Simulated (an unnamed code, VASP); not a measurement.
## SnTe in VASP and in the unnamed code

```
Sn Te
1.0
     2.16805    1.25173    9.48269
    -2.16805    1.25173    9.48269
     0.00000   -2.50345    9.48269
Sn Te
2 2
Direct
  0.20602 0.20602 0.20602
  0.79398 0.79398 0.79398
  0.40498 0.40498 0.40498
  0.59502 0.59502 0.59502
```

Alike in both runs: functional PBE; k mesh 6 × 6 × 6; occupations gaussian, width 0.1 eV; no spin polarisation.

The unnamed code relaxed the structure, and its values are those at the end. VASP's run is a single point on that final structure, the one shown.

|  | VASP | unnamed code |
| --- | --- | --- |
| version | VASP 6.6.1 | unnamed code |
| potentials or method | VASP PAW PBE potentials, release 64 (Sn_d, Te) | scalar-relativistic, plane waves, PAW |
| plane-wave cutoff (eV) | 520 | 420 |
| valence electrons in the cell | 40 | 60 |

VASP gave:

* gap on the k mesh at the Fermi level (eV): 0.38
* least direct gap on the mesh (eV): 0.38
* pressure (GPa): 0.0
* rms of the force components (eV/Å): 0.017

Task: Which values does the unnamed code return?

Result: gap on the k mesh at the Fermi level (eV): 0.39; least direct gap on the mesh (eV): 0.39; pressure (GPa): 0.0; rms of the force components (eV/Å): 0.005.

VASP's potentials hold 40 valence electrons a cell and the unnamed code's 60, so a difference there can come from the potentials and not from the codes.

Neither program's run includes spin-orbit coupling.

Cost of the runs:

- unnamed code: 65 s of wall time on 1 thread of an Arm Neoverse V1, started by `dft run input.yaml --threads 1 --pin off --max-ram 2560MiB --backend cpu --events-out ev --progress --plain --runs-dir out`.

Each time is that of a single run on a host shared with other jobs, which can slow it. The unnamed code's time covers its whole relaxation, of 7 steps. The unnamed code was a development build.
